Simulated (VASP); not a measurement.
Input of a VASP 6.6.1 run:

POSCAR

```
AlBSb2
1.0
    4.0064826031      0.0452732534      0.0000000000
    0.0452732534      4.0064826031      0.0000000000
    0.0000000000      0.0000000000      5.8800653034
B Sb Al
1 2 1
Direct
    0.0000000000      0.0000000000      0.0000000000
    0.0000000000      0.5000000000      0.2147804944
    0.5000000000      0.0000000000      0.7852195056
    0.5000000000      0.5000000000      0.5000000000
```

File INCAR.step1:

```
  ALGO = Normal
  EDIFF = 1E-5
  ENCUT = 550
  GGA = PE
  GGA_COMPAT = F
  ISMEAR = -1
  LASPH = T
  LCHARG = F
  LREAL = F
  LWAVE = T
  NBANDS = 16
  NELM = 120
  PREC = Accurate
  SIGMA = 0.02
```

The input INCAR.step2:

```
  ALGO = Normal
  EDIFF = 1E-6
  ENCUT = 550
  GGA_COMPAT = F
  ISIF = 2
  ISMEAR = -1
  ISTART = 1
  LASPH = T
  LCHARG = F
  LMIXTAU = T
  LREAL = F
  LWAVE = F
  METAGGA = R2SCAN
  NBANDS = 16
  NELM = 120
  PREC = Accurate
  SIGMA = 0.02
```

KPOINTS

```
k-points
0
Gamma
  6 6 4
```

Potentials or basis: VASP PAW PBE potentials, release 64 (B, Sb, Al).

Command:

```console
$ cat potpaw_PBE.64/B/POTCAR potpaw_PBE.64/Sb/POTCAR potpaw_PBE.64/Al/POTCAR > POTCAR
$ cp INCAR.step1 INCAR
$ mpirun -np 1 vasp_std > vasp.out
$ cp INCAR.step2 INCAR
$ mpirun -np 1 vasp_std > vasp.out
```

Q: Predict the band gap on the k mesh.

A: 0.05 eV.

Q: Estimate the pressure.

A: 0.3 GPa.

Q: Predict the largest force.

A: 0.011 eV/Å.

Stress tensor (GPa, compression positive):
```
 0.23 -0.70  0.00
-0.70  0.23  0.00
 0.00  0.00  0.29
```

Caveat: the cell differs from its parent crystal (shear xy strain +2.3%); semilocal functionals underestimate gaps, and a narrow one can read as zero; the PAW data sets were made with another functional, which shifts forces and pressure a little; spin-orbit coupling is left out, which moves the levels of the heavy elements. A k mesh can miss the band edges.

Time and hardware: the r2SCAN single point behind this (4 atoms in its input) took 3.1 min (wall time) on one MPI rank of Intel Xeon 8481C. The host was shared with other jobs.
